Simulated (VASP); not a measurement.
# MoWS4 (an interface model) in VASP: relaxation of the atoms with PBEsol+D4

Aim: the relaxation of the atoms of MoWS4 (an interface model) with PBEsol+D4.

Everything below comes from runs of VASP 6.6.1. Logs are shortened: lines on timing, memory, paths and dates and some standing lists are left out, and cuts for length are marked.

### Step 1. The cell of the first run

The cell holds layers of an interface, 6 atoms: a = 3.128 Å, b = 3.128 Å, c = 24.460 Å, α = 90.00°, β = 90.00°, γ = 120.00°.

### Step 2. Relaxation of the atoms, PBEsol+D4

Contents of INCAR:

```
PREC = Accurate
ENCUT = 450
EDIFF = 1E-7
ISMEAR = 0
SIGMA = 0.04
LREAL = False
LASPH = True
NELM = 120
ALGO = Normal
ISIF = 2
LWAVE = False
LCHARG = False
LDIPOL = True
IDIPOL = 3
DIPOL = 0.5 0.5 0.500
GGA = PS
IVDW = 13
IBRION = 2
NSW = 90
EDIFFG = -0.006
GGA_COMPAT = False
NELMIN = 4
NELMDL = -8
```

Contents of KPOINTS:

```
Automatic mesh
0
Gamma
  12 12 1
```

Contents of POSCAR:

```
MoWS4
1.0
    3.1279545510      0.0000000000      0.0000000000
   -1.5639772755      2.7088880735      0.0000000000
    0.0000000000      0.0000000000     24.4600000000
S Mo W
4 1 1
Selective dynamics
Direct
    0.6666670000      0.3333330000      0.3066230581  F F T
    0.6666670000      0.3333330000      0.4341782502  T T T
    0.3333330000      0.6666670000      0.5650040883  F F T
    0.3333330000      0.6666670000      0.6933769419  T T T
    0.3333330000      0.6666670000      0.3704006541  T T T
    0.6666670000      0.3333330000      0.6291905151  T T T
```

Potentials or basis: VASP PAW PBE potentials, release 64 (S, Mo_sv, W_sv).

Command:

```bash
$ cat potpaw_PBE.64/S/POTCAR potpaw_PBE.64/Mo_sv/POTCAR potpaw_PBE.64/W_sv/POTCAR > POTCAR
$ mpirun -np 1 vasp_std > vasp.out
```

OUTCAR:

```text
PREC = Accurate
   ENCUT = 450
   EDIFF = 1E-7
   ISMEAR = 0
   LREAL = False
   LASPH = True
   NELM = 120
   ISIF = 2
   GGA = PS
   IVDW = 13
   IBRION = 2
   NSW = 90
   EDIFFG = -0.006
   NELMIN = 4
   NELMDL = -8

 ion  position               nearest neighbor table
   1  0.667  0.333  0.307-   5 2.39   5 2.39   5 2.39
   2  0.667  0.333  0.434-   5 2.39   5 2.39   5 2.39
   3  0.333  0.667  0.565-   6 2.39   6 2.39   6 2.39
   4  0.333  0.667  0.693-   6 2.39   6 2.39   6 2.39
   5  0.333  0.667  0.370-   1 2.39   2 2.39   1 2.39   2 2.39   1 2.39   2 2.39
   6  0.667  0.333  0.629-   3 2.39   4 2.39   3 2.39   4 2.39   3 2.39   4 2.39

  LATTYP: Found a hexagonal cell.
 ALAT       =     3.1279545510
 C/A-ratio  =     7.8198067143

  Lattice vectors:

 A1 = (   3.1279545510,   0.0000000000,   0.0000000000)
 A2 = (  -1.5639772755,   2.7088880735,   0.0000000000)
 A3 = (   0.0000000000,   0.0000000000,  24.4600000000)

Analysis of symmetry for initial positions (statically):
=====================================================================
 Subroutine PRICEL returns:
 Original cell was already a primitive cell.

 Routine SETGRP: Setting up the symmetry group for a
 hexagonal supercell.

 Subroutine GETGRP returns: Found  6 space group operations
 (whereof  6 operations were pure point group operations)
 out of a pool of 24 trial point group operations.

The static configuration has the point symmetry C_3v.

Analysis of symmetry for dynamics (positions and initial velocities):
=====================================================================
 Subroutine PRICEL returns:
 Original cell was already a primitive cell.

 Routine SETGRP: Setting up the symmetry group for a
 hexagonal supercell.

 Subroutine GETGRP returns: Found  6 space group operations
 (whereof  6 operations were pure point group operations)
 out of a pool of 24 trial point group operations.

The dynamic configuration has the point symmetry C_3v.

Analysis of constrained symmetry for selective dynamics:
=====================================================================
 Subroutine PRICEL returns:
 Original cell was already a primitive cell.

 Routine SETGRP: Setting up the symmetry group for a
 hexagonal supercell.

 Subroutine GETGRP returns: Found  6 space group operations
 (whereof  6 operations were pure point group operations)
 out of a pool of 24 trial point group operations.

The constrained configuration has the point symmetry C_3v.

 Subroutine INISYM returns: Found  6 space group operations
 (whereof  6 operations are pure point group operations),
[... 118 lines left out ...]
     AMIX_MAG =   1.60;   BMIX_MAG =  1.00
  volume/ion in A,a.u.               =      34.54       233.11
  Fermi-wavevector in a.u.,A,eV,Ry     =   1.032539  1.951217 14.505683  1.066138
  Thomas-Fermi vector in A             =   2.166742
   LORBIT       =      0    0 simple, 1 ext, 2 COOP (PROOUT), +10 PAW based schemes
   GGA     = PS    functional components
   LHFCALC =     F    Hartree Fock is set to
   AEXX    =    0.0000 exact exchange contribution
   IVDW    =    13    specifies the selected vdW correction
   LEPSILON=     F    determine dielectric tensor
   LRPA    =     F    only Hartree local field effects (RPA)
 conjugate gradient relaxation of ions
 non-spin polarized calculation
 Gauss-broadening in eV      SIGMA  =   0.04
  energy-cutoff  :      450.00
  volume of cell :      207.26
 maximum number of plane-waves:      4585
 NGX is ok and might be reduce to    24
   NGX = 11   NGY = 11   NGZ = 85

--------------------------------------- Ionic step        1  -------------------------------------------

 number of electron      52.0000000 magnetization

 Free energy of the ion-electron system (eV)
  ---------------------------------------------------
  ext. energy  EPLUGINS =         0.00000000
  ---------------------------------------------------
  free energy    TOTEN  =       -48.69371780 eV

  energy without entropy =      -48.69371780  energy(sigma->0) =      -48.69371780

------------------------ aborting loop because EDIFF is reached ----------------------------------------

  DFT-D4 for vdW energy calculation

  Edisp (eV):   -1.26028
[... 117 lines left out ...]
  FREE ENERGIE OF THE ION-ELECTRON SYSTEM (eV)
  ---------------------------------------------------
  free  energy   TOTEN  =       -49.9549667897 eV

  energy  without entropy=      -49.9549667897  energy(sigma->0) =      -49.95496679

 dipolmoment           0.000000      0.000000      0.000611 electrons x Angstroem

 vacuum level on the upper side and lower side of the slab       (xc-potential included)        -0.033         0.012

[... ionic steps 4 to 20 ...]

--------------------------------------- Ionic step       21  -------------------------------------------

 number of electron      51.9999996 magnetization

------------------------ aborting loop because EDIFF is reached ----------------------------------------
[... 83 lines left out ...]
--------------------------------------- Ionic step       23  -------------------------------------------

 number of electron      51.9999996 magnetization

 dipolmoment           0.000000      0.000000     -0.002105 electrons x Angstroem

 Free energy of the ion-electron system (eV)
  ---------------------------------------------------
  ext. energy  EPLUGINS =         0.00000000
  ---------------------------------------------------
  free energy    TOTEN  =       -48.67757288 eV

  energy without entropy =      -48.67757288  energy(sigma->0) =      -48.67757288

 E-fermi :   1.3322     XC(G=0):  -5.9838

 val. band max:        1.1506665987   @ k =   0.0000   0.0000   0.0000
 cond. band min:       2.3521634739   @ k =   0.1667   0.1667   0.0000
 fundamental gap:      1.2014968752
 Fermi energy:         1.3321658311

 k-point     1 :       0.0000    0.0000    0.0000
  band No.  band energies     occupation
      1     -73.1291      2.00000
      2     -60.1286      2.00000
      3     -37.4226      2.00000
      4     -37.2073      2.00000
      5     -37.2073      2.00000
      6     -34.3513      2.00000
[... 635 lines left out ...]
     30       4.1821      0.00000
     31       4.2575      0.00000

------------------------ aborting loop because EDIFF is reached ----------------------------------------

 vacuum level on the upper side and lower side of the slab       (xc-potential included)        -0.108        -0.058

  DFT-D4 for vdW energy calculation

  Edisp (eV):   -1.30098

  FORCE on cell =-STRESS in cart. coord.  units (eV):
  Direction    XX          YY          ZZ          XY          YZ          ZX
  --------------------------------------------------------------------------------------
  -------------------------------------------------------------------------------------
  Total      -0.11115    -0.11115    -0.09006     0.00000     0.00000     0.00000
  in kB      -0.85926    -0.85926    -0.69620     0.00000     0.00000     0.00000
  external pressure =       -0.80 kB  Pullay stress =        0.00 kB
[... 21 lines left out ...]
  FREE ENERGIE OF THE ION-ELECTRON SYSTEM (eV)
  ---------------------------------------------------
  free  energy   TOTEN  =       -49.9785512269 eV

  energy  without entropy=      -49.9785512269  energy(sigma->0) =      -49.97855123

 reached required accuracy - stopping structural energy minimisation

 vacuum level on the upper side and lower side of the slab         6.356         6.407
```

OSZICAR:

```text
N       E                     dE             d eps       ncg     rms          rms(c)
DAV:   1     0.453406033863E+03    0.45341E+03   -0.26512E+04  1410   0.132E+03
DAV:   2    -0.194202892382E+02   -0.47283E+03   -0.46340E+03  1500   0.356E+02
DAV:   3    -0.503994741120E+02   -0.30979E+02   -0.30746E+02  1463   0.869E+01
[... 261 lines left out ...]
       N       E                     dE             d eps       ncg     rms          rms(c)
DAV:   1    -0.486775722700E+02   -0.34266E-05   -0.58538E-05  1275   0.710E-02    0.573E-03
DAV:   2    -0.486775728972E+02   -0.62715E-06   -0.70721E-06  1353   0.154E-02    0.223E-03
DAV:   3    -0.486775728693E+02    0.27849E-07   -0.13631E-07   991   0.308E-03    0.135E-03
DAV:   4    -0.486775728750E+02   -0.56989E-08   -0.60459E-08   792   0.131E-03
  23 F= -.49978551E+02 E0= -.49978551E+02  d E =-.105982E-05
```

Wall time 43 min (1 thread of Intel Xeon 8259CL, shared host); peak memory 0.39 GiB.

What came out:

| Property | Result |
| --- | --- |
| Free energy | -49.9786 eV |
| Energy gained by relaxing | 4.1 meV/atom |
| Ionic steps | 23 |
| Band gap on the k mesh | 1.20 eV (least direct gap 1.65 eV) |
| Dispersion energy per atom | -0.217 eV |

The path:
| step | energy change (eV) | largest force on free atoms (eV/Å) | pressure (GPa) |
| --- | --- | --- | --- |
| 1 | 0.0000 | 0.1268 | -0.15 |
| 2 | -0.0009 | 0.0512 | -0.31 |
| 3 | -0.0010 | 0.0595 | -0.37 |
| 4 | -0.0016 | 0.0796 | -0.38 |
| 5 | -0.0025 | 0.1534 | -0.40 |
| 6 | -0.0027 | 0.1519 | -0.40 |
| 7 | -0.0031 | 0.1472 | -0.39 |
| 8 | -0.0039 | 0.1381 | -0.39 |
| 9 | -0.0054 | 0.1266 | -0.37 |
| 10 | -0.0084 | 0.1118 | -0.35 |
| 11 | -0.0136 | 0.0827 | -0.29 |
| 12 | -0.0203 | 0.2274 | -0.17 |
| 13 | -0.0134 | 0.5713 | 0.14 |
| 14 | -0.0215 | 0.3083 | -0.10 |
| 15 | -0.0226 | 0.2432 | -0.09 |
| 16 | -0.0242 | 0.0838 | -0.04 |
| 17 | -0.0243 | 0.0735 | -0.04 |
| 18 | -0.0244 | 0.0608 | -0.04 |
| 19 | -0.0245 | 0.0305 | -0.07 |
| 20 | -0.0246 | 0.0115 | -0.08 |
| 21 | -0.0246 | 0.0064 | -0.08 |
| 22 | -0.0246 | 0.0061 | -0.08 |
| 23 | -0.0246 | 0.0026 | -0.08 |

Final structure:
```cif
data_structure
_symmetry_space_group_name_H-M 'P 1'
_symmetry_Int_Tables_number 1
_cell_length_a 3.1280
_cell_length_b 3.1280
_cell_length_c 24.4600
_cell_angle_alpha 90.000
_cell_angle_beta 90.000
_cell_angle_gamma 120.000
_cell_volume 207.26
loop_
_atom_site_label
_atom_site_type_symbol
_atom_site_fract_x
_atom_site_fract_y
_atom_site_fract_z
_atom_site_occupancy
S1 S 0.66667 0.33333 0.31348 1
S2 S 0.66667 0.33333 0.44103 1
S3 S 0.33333 0.66667 0.55807 1
S4 S 0.33333 0.66667 0.68661 1
Mo1 Mo 0.33333 0.66667 0.37725 1
W1 W 0.66667 0.33333 0.62234 1
```

Caveat: the PAW data sets were made with another functional, which shifts forces and pressure a little; spin-orbit coupling is left out, which moves the levels of the heavy elements.
